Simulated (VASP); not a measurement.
# SnO (Fm-3m) in VASP: a series of runs

The runs below take SnO through single point, relaxation of cell and atoms, with r2SCAN.

All numbers are computed with VASP 6.6.1; they aren't measurements. Logs are shortened: lines on timing, memory, paths and dates and some standing lists are left out, and cuts for length are marked.

### Step 1. The cell of the first run

The structure is cubic, space group Fm-3m (No. 225). The conventional cell has a = 5.076 Å, b = 5.076 Å, c = 5.076 Å, α = 90.00°, β = 90.00°, γ = 90.00°. Sn (site symmetry m-3m) has 6 O at 2.54 Å within 3.3 Å. O (site symmetry m-3m) has 6 Sn at 2.54 Å within 3.3 Å.

### Step 2. Single point, r2SCAN

The input, POSCAR:

```
SnO
1.0
    0.0000000000      2.5381296297      2.5381296297
    2.5381296297      0.0000000000      2.5381296297
    2.5381296297      2.5381296297      0.0000000000
Sn O
1 1
Direct
    0.0000000000      0.0000000000      0.0000000000
    0.5000000000      0.5000000000      0.5000000000
```

The input, INCAR.step1:

```
PREC = Accurate ; ENCUT = 520
ISMEAR = 0 ; SIGMA = 0.02
LREAL = False ; LASPH = True
NELM = 80 ; NBANDS = 17
GGA = PE ; ALGO = Normal
EDIFF = 1E-4 ; LWAVE = True
LCHARG = False
```

The input, INCAR.step2:

```
PREC = Accurate ; ENCUT = 520
EDIFF = 1E-6 ; ISMEAR = 0
SIGMA = 0.02 ; LREAL = False
LASPH = True ; NELM = 80
ALGO = Normal ; ISIF = 2
LWAVE = False ; LCHARG = True
METAGGA = R2SCAN ; LMIXTAU = True
LELF = True ; LVHAR = True
NBANDS = 17 ; ISTART = 1
```

The input, KPOINTS:

```
regular mesh
0
Gamma
  10 10 10
```

Potentials or basis: VASP PAW PBE potentials, release 64 (Sn_d, O).

Command:

```console
cat potpaw_PBE.64/Sn_d/POTCAR potpaw_PBE.64/O/POTCAR > POTCAR
cp INCAR.step1 INCAR
mpirun -np 1 vasp_std > vasp.out
cp INCAR.step2 INCAR
mpirun -np 1 vasp_std > vasp.out
```

OUTCAR:

```text
PREC = Accurate
   ENCUT = 520
   EDIFF = 1E-6
   ISMEAR = 0
   LREAL = False
   LASPH = True
   NELM = 80
   ISIF = 2
   METAGGA = R2SCAN
   ISTART = 1

 ion  position               nearest neighbor table
   1  0.000  0.000  0.000-   2 2.54   2 2.54   2 2.54   2 2.54   2 2.54   2 2.54
   2  0.500  0.500  0.500-   1 2.54   1 2.54   1 2.54   1 2.54   1 2.54   1 2.54

  LATTYP: Found a face centered cubic cell.
 ALAT       =     5.0762592594

  Lattice vectors:

 A1 = (   0.0000000000,   2.5381296297,   2.5381296297)
 A2 = (   2.5381296297,   0.0000000000,   2.5381296297)
 A3 = (   2.5381296297,   2.5381296297,   0.0000000000)

Analysis of symmetry for initial positions (statically):
=====================================================================
 Subroutine PRICEL returns:
 Original cell was already a primitive cell.

 Routine SETGRP: Setting up the symmetry group for a
 face centered cubic supercell.

 Subroutine GETGRP returns: Found 48 space group operations
 (whereof 48 operations were pure point group operations)
 out of a pool of 48 trial point group operations.

The static configuration has the point symmetry O_h .

Analysis of symmetry for dynamics (positions and initial velocities):
=====================================================================
 Subroutine PRICEL returns:
 Original cell was already a primitive cell.

 Routine SETGRP: Setting up the symmetry group for a
 face centered cubic supercell.

 Subroutine GETGRP returns: Found 48 space group operations
 (whereof 48 operations were pure point group operations)
 out of a pool of 48 trial point group operations.

The dynamic configuration has the point symmetry O_h .

 Subroutine INISYM returns: Found 48 space group operations
 (whereof 48 operations are pure point group operations),
 and found     1 'primitive' translations

----------------------------------------------------------------------------------------

                                     Primitive cell

  volume of cell :      32.7018

  direct lattice vectors                    reciprocal lattice vectors
     0.000000000  2.538129630  2.538129630    -0.196995455  0.196995455  0.196995455
     2.538129630  0.000000000  2.538129630     0.196995455 -0.196995455  0.196995455
     2.538129630  2.538129630  0.000000000     0.196995455  0.196995455 -0.196995455

  length of vectors
     3.589457345  3.589457345  3.589457345     0.341206136  0.341206136  0.341206136

  position of ions in fractional coordinates (direct lattice)
     0.000000000  0.000000000  0.000000000
     0.500000000  0.500000000  0.500000000

  ion indices of the primitive-cell ions
   primitive index   ion index
                 1           1
                 2           2

----------------------------------------------------------------------------------------

 KPOINTS: regular mesh

Automatic generation of k-mesh.
 Grid dimensions read from file:
 generate k-points for:   10   10   10

 Generating k-lattice:

  Cartesian coordinates                     Fractional coordinates (reciprocal lattice)
    -0.019699545  0.019699545  0.019699545     0.100000000  0.000000000  0.000000000
     0.019699545 -0.019699545  0.019699545     0.000000000  0.100000000  0.000000000
     0.019699545  0.019699545 -0.019699545     0.000000000  0.000000000  0.100000000

  Length of vectors
     0.034120614  0.034120614  0.034120614

  Shift w.r.t. Gamma in fractional coordinates (k-lattice)
     0.000000000  0.000000000  0.000000000

 Subroutine IBZKPT returns following result:
 ===========================================

 Found     47 irreducible k-points:

 Following reciprocal coordinates:
            Coordinates               Weight
  0.000000  0.000000  0.000000      1.000000
  0.100000  0.000000  0.000000      8.000000
  0.200000  0.000000  0.000000      8.000000
  0.300000  0.000000  0.000000      8.000000
  0.400000  0.000000  0.000000      8.000000
  0.500000  0.000000  0.000000      4.000000
[... 16 lines left out ...]
  0.300000  0.300000  0.000000      6.000000
  0.400000  0.300000  0.000000     24.000000
 [... further k-points ...]
   k-points           NKPTS =     47   k-points in BZ     NKDIM =     47   number of bands    NBANDS=     17
   number of dos      NEDOS =    301   number of ions     NIONS =      2
   total plane-waves  NPLWV =  21952
   dimension x,y,z NGX =    28 NGY =   28 NGZ =   28
   dimension x,y,z NGXF=    56 NGYF=   56 NGZF=   56
   ions per type =               1   1
   NGX,Y,Z   is equivalent  to a cutoff of  12.97, 12.97, 12.97 a.u.
   NGXF,Y,Z  is equivalent  to a cutoff of  25.94, 25.94, 25.94 a.u.
 SYSTEM =  unknown system
   PREC   = accura    normal or accurate (medium, high low for compatibility)
   ISTART =      1    job   : 0-new  1-cont  2-samecut
   ICHARG =      0    charge: 1-file 2-atom 10-const
   ISPIN  =      1    spin polarized calculation?
   LNONCOLLINEAR =      F non collinear calculations
   LSORBIT =      F    spin-orbit coupling
   LASPH  =      T    aspherical Exc in radial PAW
   ENCUT  =  520.0 eV  38.22 Ry    6.18 a.u.   6.67  6.67  6.67*2*pi/ulx,y,z
   NELM   =     80;   NELMIN=  2; NELMDL=  0     # of ELM steps
   EDIFF  = 0.1E-05   stopping-criterion for ELM
   LREAL  =      F    real-space projection
   EDIFFG = 0.1E-04   stopping-criterion for IOM
   NSW    =      0    number of steps for IOM
   IBRION =     -1    ionic relax: 0-MD 1-quasi-New 2-CG
   NFREE  =      0    steps in history (QN), initial steepest desc. (CG)
   ISIF   =      2    stress and relaxation
   ISYM   =      2    0-nonsym 1-usesym 2-fastsym
   POTIM  = 0.5000    time-step for ionic-motion
   TEBEG  =    0.0;   TEEND  =   0.0 temperature during run
   PSTRESS=    0.0 pullay stress
   NELECT =      20.0000    total number of electrons
   NUPDOWN=      -1.0000    fix difference up-down
   EMIN   =  10.00;   EMAX   =-10.00  energy-range for DOS
   EFERMI =   0.00;   METHOD = LEGACY
   ISMEAR =     0;   SIGMA  =   0.02  broadening in eV -4-tet -1-fermi 0-gaus
   EFERMI_NEDOS =   21; number of points for ismear=-14 and -15
   IALGO  =     38    algorithm
   IMIX   =      4    mixing-type and parameters
     AMIX     =   0.40;   BMIX     =  1.00
     AMIX_MAG =   1.60;   BMIX_MAG =  1.00
  volume/ion in A,a.u.               =      16.35       110.34
  Fermi-wavevector in a.u.,A,eV,Ry     =   1.389615  2.625991 26.273241  1.931029
  Thomas-Fermi vector in A             =   2.513628
   LORBIT       =      0    0 simple, 1 ext, 2 COOP (PROOUT), +10 PAW based schemes
   METAGGA = R2SCAN    functional components
   LHFCALC =     F    Hartree Fock is set to
   AEXX    =    0.0000 exact exchange contribution
   IVDW    =     0    specifies the selected vdW correction
   LEPSILON=     F    determine dielectric tensor
   LRPA    =     F    only Hartree local field effects (RPA)
 non-spin polarized calculation
 Gauss-broadening in eV      SIGMA  =   0.02
  energy-cutoff  :      520.00
  volume of cell :       32.70
 maximum number of plane-waves:       903
   NGX = 13   NGY = 13   NGZ = 13

 number of electron      19.9999990 magnetization

 Free energy of the ion-electron system (eV)
  ---------------------------------------------------
  ext. energy  EPLUGINS =         0.00000000
  ---------------------------------------------------
  free energy    TOTEN  =       -32.25186000 eV

  energy without entropy =      -32.25186000  energy(sigma->0) =      -32.25186000

 E-fermi :   7.8486     XC(G=0): -11.5037

 val. band max:        7.6558301465   @ k =  -0.4000   0.2000   0.1000
 cond. band min:       8.4101268648   @ k =   0.5000   0.1000   0.0000
 fundamental gap:      0.7542967183
 Fermi energy:         7.8485710689

 k-point     1 :       0.0000    0.0000    0.0000
  band No.  band energies     occupation
      1     -14.5104      2.00000
      2     -14.5104      2.00000
      3     -14.5104      2.00000
      4     -14.4426      2.00000
      5     -14.4426      2.00000
      6     -12.0990      2.00000
[... 9 lines left out ...]
     16      18.3638      0.00000
     17      18.6653      0.00000

 k-point     2 :       0.1000    0.0000    0.0000
  band No.  band energies     occupation
      1     -14.5099      2.00000
      2     -14.5059      2.00000
      3     -14.5059      2.00000
      4     -14.4443      2.00000
      5     -14.4443      2.00000
      6     -12.0467      2.00000
[... 9 lines left out ...]
     16      18.7913      0.00000
     17      20.8410      0.00000

 k-point     3 :       0.2000    0.0000    0.0000
  band No.  band energies     occupation
      1     -14.5086      2.00000
      2     -14.4980      2.00000
      3     -14.4980      2.00000
      4     -14.4446      2.00000
      5     -14.4446      2.00000
      6     -11.9054      2.00000
[... 9 lines left out ...]
     16      19.6621      0.00000
     17      23.1425      0.00000

 k-point     4 :       0.3000    0.0000    0.0000
  band No.  band energies     occupation
      1     -14.5077      2.00000
      2     -14.4980      2.00000
      3     -14.4980      2.00000
      4     -14.4351      2.00000
      5     -14.4351      2.00000
      6     -11.7219      2.00000
[... 9 lines left out ...]
     16      20.7441      0.00000
     17      23.9294      0.00000
[... 343 lines left out ...]
      1     -14.5095      2.00000
      2     -14.5013      2.00000
      3     -14.4742      2.00000
      4     -14.4654      2.00000
      5     -14.4464      2.00000
      6     -11.6144      2.00000
[... 9 lines left out ...]
     16      21.0717      0.00000
     17      24.2775      0.00000

 k-point    23 :       0.3000    0.3000    0.0000
  band No.  band energies     occupation
      1     -14.6079      2.00000
      2     -14.5398      2.00000
      3     -14.4468      2.00000
      4     -14.4468      2.00000
      5     -14.4161      2.00000
      6     -11.4435      2.00000
[... 9 lines left out ...]
     16      24.8158      0.00000
     17      25.0767      0.00000

 k-point    24 :       0.4000    0.3000    0.0000
  band No.  band energies     occupation
      1     -14.6504      2.00000
      2     -14.5402      2.00000
      3     -14.4393      2.00000
      4     -14.4366      2.00000
      5     -14.4096      2.00000
      6     -11.2657      2.00000
[... 9 lines left out ...]
     16      24.8173      0.00000
     17      25.1263      0.00000

 [... further k-points ...]

------------------------ aborting loop because EDIFF is reached ----------------------------------------

  FORCE on cell =-STRESS in cart. coord.  units (eV):
  Direction    XX          YY          ZZ          XY          YZ          ZX
  --------------------------------------------------------------------------------------
  -------------------------------------------------------------------------------------
  Total        0.0339152      0.0339152      0.0339152      0.0000000     -0.0000000      0.0000000
  in kB        1.6616260      1.6616260      1.6616260      0.0000000     -0.0000000      0.0000000
  external PRESSURE =       1.6616260 kB  Pullay stress =       0.0000000 kB

 VOLUME and BASIS-vectors are now :
 -----------------------------------------------------------------------------
  energy-cutoff  :      520.00
  volume of cell :       32.70
      direct lattice vectors                 reciprocal lattice vectors
     0.000000000  2.538129630  2.538129630    -0.196995455  0.196995455  0.196995455
     2.538129630  0.000000000  2.538129630     0.196995455 -0.196995455  0.196995455
     2.538129630  2.538129630  0.000000000     0.196995455  0.196995455 -0.196995455

 POSITION                                       TOTAL-FORCE (eV/Angst)
 -----------------------------------------------------------------------------------
      0.00000      0.00000      0.00000        -0.000000     -0.000000     -0.000000
      2.53813      2.53813      2.53813         0.000000      0.000000      0.000000
 -----------------------------------------------------------------------------------
    total drift:                                0.000000      0.000000      0.000000

  FREE ENERGIE OF THE ION-ELECTRON SYSTEM (eV)
  ---------------------------------------------------
  free  energy   TOTEN  =       -32.2518599961 eV

  energy  without entropy=      -32.2518599961  energy(sigma->0) =      -32.25186000
```

Wall time 3.5 min (1 thread of AMD EPYC 7R43 (Zen 3), shared host); peak memory 0.14 GiB.

What came out:

```
Free energy            : -32.2519 eV
Pressure               : 0.2 GPa
Band gap on the k mesh : 0.75 eV, indirect (least direct gap 0.82 eV)
```

Caveat: the PAW data sets were made with another functional, which shifts forces and pressure a little; spin-orbit coupling is left out, which moves the levels of the heavy elements. r2SCAN opens gaps a little over a GGA but as a rule still falls short of measured ones.

### Step 3. Single point, r2SCAN

POSCAR is that of step 2.

The input, INCAR.step1:

```
SYSTEM = SnO
ALGO     = Normal         ! electronic algorithm
EDIFF    = 1E-4           ! SCF threshold, eV
ENCUT    = 520            ! plane-wave cutoff, eV
GGA      = PE             ! functional
ISMEAR   = 0              ! smearing method
LASPH    = .True.         ! aspherical terms in the spheres
LCHARG   = .False.        ! write CHGCAR
LREAL    = .False.        ! projectors in reciprocal space
LWAVE    = .True.         ! write WAVECAR
NBANDS   = 17             ! bands
NELM     = 80             ! most SCF steps
PREC     = Accurate       ! precision mode
SIGMA    = 0.02           ! smearing width, eV
```

The input, INCAR.step2:

```
SYSTEM = SnO
ALGO     = Normal         ! electronic algorithm
EDIFF    = 1E-6           ! SCF threshold, eV
ENCUT    = 520            ! plane-wave cutoff, eV
ISIF     = 2              ! what is computed and relaxed
ISMEAR   = 0              ! smearing method
ISTART   = 1            
LASPH    = .True.         ! aspherical terms in the spheres
LCHARG   = .False.        ! write CHGCAR
LMIXTAU  = .True.       
LREAL    = .False.        ! projectors in reciprocal space
LWAVE    = .False.        ! write WAVECAR
METAGGA  = R2SCAN         ! meta-GGA
NBANDS   = 17             ! bands
NELM     = 80             ! most SCF steps
PREC     = Accurate       ! precision mode
SIGMA    = 0.02           ! smearing width, eV
```

The input, KPOINTS:

```
k-points
0
Gamma
  10 10 10
  0 0 0
```

Potentials or basis: VASP PAW PBE potentials, release 64 (Sn_d, O).

Command:

```console
cat potpaw_PBE.64/Sn_d/POTCAR potpaw_PBE.64/O/POTCAR > POTCAR
cp INCAR.step1 INCAR
mpirun -np 1 vasp_std > vasp.out
cp INCAR.step2 INCAR
mpirun -np 1 vasp_std > vasp.out
```

Wall time 2.7 min (1 thread of AMD EPYC 7R43 (Zen 3), shared host); peak memory 0.14 GiB.

It converged, with:

* Free energy: -32.2519 eV
* Pressure: 0.2 GPa
* Band gap on the k mesh: 0.75 eV, indirect (least direct gap 0.82 eV)

Levels at points of the mesh, in eV from the valence-band top:
```
           k point  band 6  band 7  band 8  band 9  band 10  band 11  band 12  band 13  band 14  band 15
(0.00, 0.00, 0.00)  -19.75   -6.70   -3.45   -3.45    -3.45     8.20     8.20     8.20    10.71    10.71
(0.50, 0.00, 0.00)  -19.16   -8.59   -3.24   -3.24    -0.51     0.93     4.70     4.70    10.27    14.88
(0.50, 0.50, 0.00)  -18.62   -6.61   -4.58   -4.55    -4.55     3.95     5.67     6.32     6.32    14.50
```

Caveat: the PAW data sets were made with another functional, which shifts forces and pressure a little; spin-orbit coupling is left out, which moves the levels of the heavy elements. r2SCAN opens gaps a little over a GGA but as a rule still falls short of measured ones.

(Continued in part 2 of 2.)
